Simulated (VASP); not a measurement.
A run of VASP 6.6.1 is set up as follows.

Contents of INCAR:

```
SYSTEM = SiC
ALGO = Normal
EDIFF = 1E-6
ENCUT = 600
GGA = PE
GGA_COMPAT = .FALSE.
ISIF = 2
ISMEAR = 0
LASPH = .TRUE.
LCHARG = .FALSE.
LREAL = .FALSE.
LWAVE = .FALSE.
NBANDS = 26
NELM = 120
PREC = Accurate
SIGMA = 0.01
```

Contents of KPOINTS:

```
k-points
0
G
  8 8 3
  0 0 0
```

Contents of POSCAR:

```
SiC
1.0
    3.0756940000      0.0000000000      0.0000000000
   -1.5378470000      2.6636290000      0.0000000000
    0.0000000000      0.0000000000     10.0706460000
Si C
4 4
Direct
    0.6666666667      0.3333333333      0.9378420000
    0.3333333333      0.6666666667      0.4378420000
    0.0000000000      0.0000000000      0.6878940000
    0.0000000000      0.0000000000      0.1878940000
    0.6666666667      0.3333333333      0.7498030000
    0.3333333333      0.6666666667      0.2498030000
    0.0000000000      0.0000000000      0.5004600000
    0.0000000000      0.0000000000      0.0004600000
```

Potentials or basis: VASP PAW PBE potentials, release 64 (Si, C).

Run with:

```console
$ cat potpaw_PBE.64/Si/POTCAR potpaw_PBE.64/C/POTCAR > POTCAR
$ mpirun -np 1 vasp_std > vasp.out
```

(1) Estimate the pressure.

(2) Predict the band gap on the k mesh.

(3) Estimate the largest force.

## Answers

(1) 3.7 GPa.

(2) 2.23 eV (least direct gap 3.35 eV).

(3) 0.005 eV/Å.

Caveat: the cell stands under pressure.

Time and hardware: the PBE single point behind this (8 atoms in its input) took 70 s on one MPI rank of Intel Xeon (Emerald Rapids). The host was shared, so the time is rough.
